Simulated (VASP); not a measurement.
# H18CO10 in VASP: notebook

Runs on H18CO10. Level: r2SCAN+D3(BJ). Tasks: single point.

Program: VASP 6.6.1. These are calculated values, not measurements. Logs are shortened: lines on timing, memory, paths and dates and some standing lists are left out, and cuts for length are marked.

## (1) The cell of the first run

The cell holds a disordered packing, 29 atoms: a = 7.330 Å, b = 7.330 Å, c = 7.330 Å, α = 90.00°, β = 90.00°, γ = 90.00°.

## (2) Single point, r2SCAN+D3(BJ)

Input file POSCAR:

```
H18CO10
1.0
    7.3304170000      0.0000000000      0.0000000000
    0.0000000000      7.3304170000      0.0000000000
    0.0000000000      0.0000000000      7.3304170000
O H C
10 18 1
Direct
    0.4379969107      0.7538316033      0.3104734697
    1.0800067718      0.6264445802      0.2564519863
    0.1066242207      0.4096629155      0.9119399347
    0.7860671501      0.7714022272      0.1032274153
    0.7940885218      1.0328607499      0.4586096534
    0.5478815189      0.3218097961      0.5718910670
    0.7925333579      0.5703222613      0.7387301432
   -0.0198351608      0.1546842424      0.1349991412
    0.1161052639      0.1017131768      0.6226794465
    0.1806582081     -0.1007718933      0.8609878538
    0.3907144710      0.8495014677      0.3882998743
    0.3366111369      0.6798248995      0.2692479841
    1.0658329533      0.5114988683      0.3073222165
    0.9493320776      0.6461569649      0.2220473951
    0.1816813423      0.5069970781      0.9680895371
    0.0165202061      0.4471096256      0.8241823078
    0.6743954675      0.7757948832      0.1796350740
    0.8518205717      0.8875484164      0.0865707913
    0.8596373167      1.0792428316      0.3550139098
    0.8354777088      0.9227987985      0.5032455862
    0.6244392372      0.2588256575      0.4930006028
    0.5007491388      0.4311760163      0.5191655536
    0.6991689559      0.4893173199      0.6999465378
    0.7306132789      0.6300323706      0.8384652606
    0.0070391630      0.2693571184      0.0828329412
    0.1077292056      0.1175240099      0.1428568116
   -0.0062479392      0.0487693947      0.5916307353
    0.3280168100      0.1370454096      0.7933927906
    0.2088967108      0.0422895451      0.7723707942
```

Input file INCAR.step1:

```
  ALGO = Normal
  EDIFF = 1E-5
  ENCUT = 580
  GGA = PE
  GGA_COMPAT = F
  ISMEAR = -1
  LASPH = T
  LCHARG = F
  LREAL = F
  LWAVE = T
  NBANDS = 61
  NELM = 120
  PREC = Accurate
  SIGMA = 0.05
```

Input file INCAR.step2:

```
  ALGO = Normal
  EDIFF = 1E-6
  ENCUT = 580
  GGA_COMPAT = F
  ISIF = 2
  ISMEAR = -1
  ISTART = 1
  IVDW = 12
  LASPH = T
  LCHARG = F
  LMIXTAU = T
  LREAL = F
  LWAVE = F
  METAGGA = R2SCAN
  NBANDS = 61
  NELM = 120
  PREC = Accurate
  SIGMA = 0.05
  VDW_A1 = 0.49484001
  VDW_A2 = 5.73083694
  VDW_S6 = 1.0
  VDW_S8 = 0.78981345
```

Input file KPOINTS:

```
k-points
0
Gamma
  1 1 1
```

Potentials or basis: VASP PAW PBE potentials, release 64 (O, H, C).

Run with:

```sh
$ cat potpaw_PBE.64/O/POTCAR potpaw_PBE.64/H/POTCAR potpaw_PBE.64/C/POTCAR > POTCAR
$ cp INCAR.step1 INCAR
$ mpirun -np 1 vasp_gam > vasp.out
$ cp INCAR.step2 INCAR
$ mpirun -np 1 vasp_gam > vasp.out
```

OUTCAR:

```text
EDIFF = 1E-6
   ENCUT = 580
   ISIF = 2
   ISMEAR = -1
   ISTART = 1
   IVDW = 12
   LASPH = T
   LREAL = F
   METAGGA = R2SCAN
   NELM = 120
   PREC = Accurate
 IVDW          = 12

 ion  position               nearest neighbor table
   1  0.438  0.754  0.310-  11 0.97  12 0.97
   2  0.080  0.626  0.256-  13 0.93  14 1.00
   3  0.107  0.410  0.912-  16 0.96  15 0.99
   4  0.786  0.771  0.103-  18 0.99  17 0.99
   5  0.794  0.033  0.459-  20 0.92  19 0.96
   6  0.548  0.322  0.572-  21 0.93  22 0.95
   7  0.793  0.570  0.739-  23 0.95  24 0.97
   8  0.980  0.155  0.135-  25 0.94  26 0.98
   9  0.116  0.102  0.623-  27 1.00  29 1.36
  10  0.181  0.899  0.861-  29 1.25
  11  0.391  0.850  0.388-   1 0.97
  12  0.337  0.680  0.269-   1 0.97
  13  0.066  0.511  0.307-   2 0.93
  14  0.949  0.646  0.222-   2 1.00
  15  0.182  0.507  0.968-   3 0.99
[... 11 lines left out ...]
  27  0.994  0.049  0.592-   9 1.00
  28  0.328  0.137  0.793-  29 1.13
  29  0.209  0.042  0.772-  28 1.13  10 1.25   9 1.36

  LATTYP: Found a simple cubic cell.
 ALAT       =     7.3304170000

  Lattice vectors:

 A1 = (   7.3304170000,   0.0000000000,   0.0000000000)
 A2 = (   0.0000000000,   7.3304170000,   0.0000000000)
 A3 = (   0.0000000000,   0.0000000000,   7.3304170000)

Analysis of symmetry for initial positions (statically):
=====================================================================
 Subroutine PRICEL returns:
 Original cell was already a primitive cell.

 Routine SETGRP: Setting up the symmetry group for a
 simple cubic supercell.

 Subroutine GETGRP returns: Found  1 space group operations
 (whereof  1 operations were pure point group operations)
 out of a pool of 48 trial point group operations.

The static configuration has the point symmetry C_1 .

Analysis of symmetry for dynamics (positions and initial velocities):
=====================================================================
 Subroutine PRICEL returns:
 Original cell was already a primitive cell.

 Routine SETGRP: Setting up the symmetry group for a
 simple cubic supercell.

 Subroutine GETGRP returns: Found  1 space group operations
 (whereof  1 operations were pure point group operations)
 out of a pool of 48 trial point group operations.

The dynamic configuration has the point symmetry C_1 .

 Subroutine INISYM returns: Found  1 space group operations
 (whereof  1 operations are pure point group operations),
 and found     1 'primitive' translations

----------------------------------------------------------------------------------------

                                     Primitive cell

  volume of cell :     393.9001

  direct lattice vectors                    reciprocal lattice vectors
     7.330417000  0.000000000  0.000000000     0.136417887  0.000000000  0.000000000
     0.000000000  7.330417000  0.000000000     0.000000000  0.136417887  0.000000000
     0.000000000  0.000000000  7.330417000     0.000000000  0.000000000  0.136417887

  length of vectors
     7.330417000  7.330417000  7.330417000     0.136417887  0.136417887  0.136417887

  position of ions in fractional coordinates (direct lattice)
     0.437996911  0.753831603  0.310473470
     0.080006772  0.626444580  0.256451986
     0.106624221  0.409662916  0.911939935
     0.786067150  0.771402227  0.103227415
     0.794088522  0.032860750  0.458609653
     0.547881519  0.321809796  0.571891067
[... 21 lines left out ...]
     0.328016810  0.137045410  0.793392791
     0.208896711  0.042289545  0.772370794

  ion indices of the primitive-cell ions
   primitive index   ion index
                 1           1
                 2           2
                 3           3
                 4           4
                 5           5
                 6           6
[... 21 lines left out ...]
                28          28
                29          29

----------------------------------------------------------------------------------------

 KPOINTS: k-points

Automatic generation of k-mesh.
 Grid dimensions read from file:
[... 44 lines left out ...]
   TEBEG  =    0.0;   TEEND  =   0.0 temperature during run
   PSTRESS=    0.0 pullay stress
   NELECT =      82.0000    total number of electrons
   NUPDOWN=      -1.0000    fix difference up-down
   EMIN   =  10.00;   EMAX   =-10.00  energy-range for DOS
   EFERMI =   0.00;   METHOD = LEGACY
   ISMEAR =    -1;   SIGMA  =   0.05  broadening in eV -4-tet -1-fermi 0-gaus
   EFERMI_NEDOS =   21; number of points for ismear=-14 and -15
   IALGO  =     38    algorithm
   IMIX   =      4    mixing-type and parameters
     AMIX     =   0.40;   BMIX     =  1.00
     AMIX_MAG =   1.60;   BMIX_MAG =  1.00
  volume/ion in A,a.u.               =      13.58        91.66
  Fermi-wavevector in a.u.,A,eV,Ry     =   0.970251  1.833509 12.808348  0.941387
  Thomas-Fermi vector in A             =   2.100371
   LORBIT       =      0    0 simple, 1 ext, 2 COOP (PROOUT), +10 PAW based schemes
   METAGGA = R2SCAN    functional components
   LHFCALC =     F    Hartree Fock is set to
   AEXX    =    0.0000 exact exchange contribution
   IVDW    =    12    specifies the selected vdW correction
   LEPSILON=     F    determine dielectric tensor
   LRPA    =     F    only Hartree local field effects (RPA)
 non-spin polarized calculation
  energy-cutoff  :      580.00
  volume of cell :      393.90
 maximum number of plane-waves:      6267
 NGX is ok and might be reduce to    60

 number of electron      82.0000011 magnetization

 Free energy of the ion-electron system (eV)
  ---------------------------------------------------
  ext. energy  EPLUGINS =         0.00000000
  ---------------------------------------------------
  free energy    TOTEN  =      -157.56104088 eV

  energy without entropy =     -157.56104088  energy(sigma->0) =     -157.56104088

 E-fermi :  -3.0619     XC(G=0):  -5.9230

 val. band max:       -4.2662888672   @ k =   0.0000   0.0000   0.0000
 cond. band min:       0.6099220215   @ k =   0.0000   0.0000   0.0000
 fundamental gap:      4.8762108887
 Fermi energy:        -3.0619263178

 k-point     1 :       0.0000    0.0000    0.0000
  band No.  band energies     occupation
      1     -26.0368      2.00000
      2     -25.2322      2.00000
      3     -24.7734      2.00000
      4     -24.7116      2.00000
      5     -24.5080      2.00000
      6     -24.1742      2.00000
[... 45 lines left out ...]
     52       5.2451      0.00000
     53       5.5605      0.00000
 [bands above 53 left out]

------------------------ aborting loop because EDIFF is reached ----------------------------------------

 Edisp (eV)   -0.38599

 E8    (eV) :    -0.0569

  FORCE on cell =-STRESS in cart. coord.  units (eV):
  Direction    XX          YY          ZZ          XY          YZ          ZX
  --------------------------------------------------------------------------------------
  -------------------------------------------------------------------------------------
  Total      -4.11563     0.80903    -1.44202    -2.94848     0.99837     0.03573
  in kB     -16.74022     3.29069    -5.86537   -11.99285     4.06084     0.14535
  external pressure =       -6.44 kB  Pullay stress =        0.00 kB

 VOLUME and BASIS-vectors are now :
 -----------------------------------------------------------------------------
  energy-cutoff  :      580.00
  volume of cell :      393.90
      direct lattice vectors                 reciprocal lattice vectors
     7.330417000  0.000000000  0.000000000     0.136417887  0.000000000  0.000000000
     0.000000000  7.330417000  0.000000000     0.000000000  0.136417887  0.000000000
     0.000000000  0.000000000  7.330417000     0.000000000  0.000000000  0.136417887

 POSITION                                       TOTAL-FORCE (eV/Angst)
 -----------------------------------------------------------------------------------
      3.21070      5.52590      2.27590         0.763742     -0.090255      0.095086
      0.58648      4.59210      1.87990        -0.831356      1.263173     -0.606196
      0.78160      3.00300      6.68490         1.449732     -0.391459      1.219244
      5.76220      5.65470      0.75670        -0.265065     -0.258552      0.090499
      5.82100      0.24088      3.36180        -1.474977      2.494131      0.149947
      4.01620      2.35900      4.19220        -1.297385      0.812870      2.069313
[... 21 lines left out ...]
      2.40450      1.00460      5.81590        -0.769589     -0.583497     -0.016151
      1.53130      0.31000      5.66180        -0.044501     -1.725831      0.151214
 -----------------------------------------------------------------------------------
    total drift:                               -0.001684      0.000188     -0.000449

  FREE ENERGIE OF THE ION-ELECTRON SYSTEM (eV)
  ---------------------------------------------------
  free  energy   TOTEN  =      -157.9470290363 eV

  energy  without entropy=     -157.9470290362  energy(sigma->0) =     -157.94702904
```

Wall time 2.6 min (1 thread of Intel Xeon Platinum 8375C at 2.90GHz (Ice Lake), shared host); peak memory 0.52 GiB.

Results:

| Quantity | Value |
| --- | --- |
| Free energy | -157.9470 eV |
| Pressure | -0.6 GPa |
| Largest force | 2.955 eV/Å |
| Dispersion energy per atom | -0.013 eV |

Forces in eV/Å, atoms in the order of the input:
```
O    0.764 -0.090  0.095
O   -0.831  1.263 -0.606
O    1.450 -0.391  1.219
O   -0.265 -0.259  0.090
O   -1.475  2.494  0.150
O   -1.297  0.813  2.069
O    0.375  0.654  0.359
O    0.551 -1.698  1.411
O    0.136 -0.199  0.716
O    0.155  2.573 -1.445
H   -0.100 -0.337 -0.224
H   -0.456  0.515  0.109
H    0.366 -2.242  1.268
H    0.840  0.918 -0.580
H   -1.417 -0.339 -1.022
H   -0.249  1.087 -0.068
H    0.645  0.765 -0.472
H   -0.899 -0.456  0.366
H    0.671 -0.279 -0.791
H    0.563 -2.656  0.159
H    1.238 -1.012 -1.412
H   -0.099  0.244 -0.648
H   -0.577 -1.216 -0.803
H    0.576  0.496  0.496
H   -0.350  2.057 -1.433
H   -0.438 -0.761  0.158
H    0.940  0.364  0.701
H   -0.770 -0.583 -0.016
C   -0.045 -1.726  0.151
```

Caveat: the k points lie up to 0.86 Å⁻¹ apart, too coarse for converged energies, forces and pressures; the atoms stand as in a frame of molecular dynamics; the PAW data sets were made with another functional, which shifts forces and pressure a little.

(Part 1 of 2 ends here.)
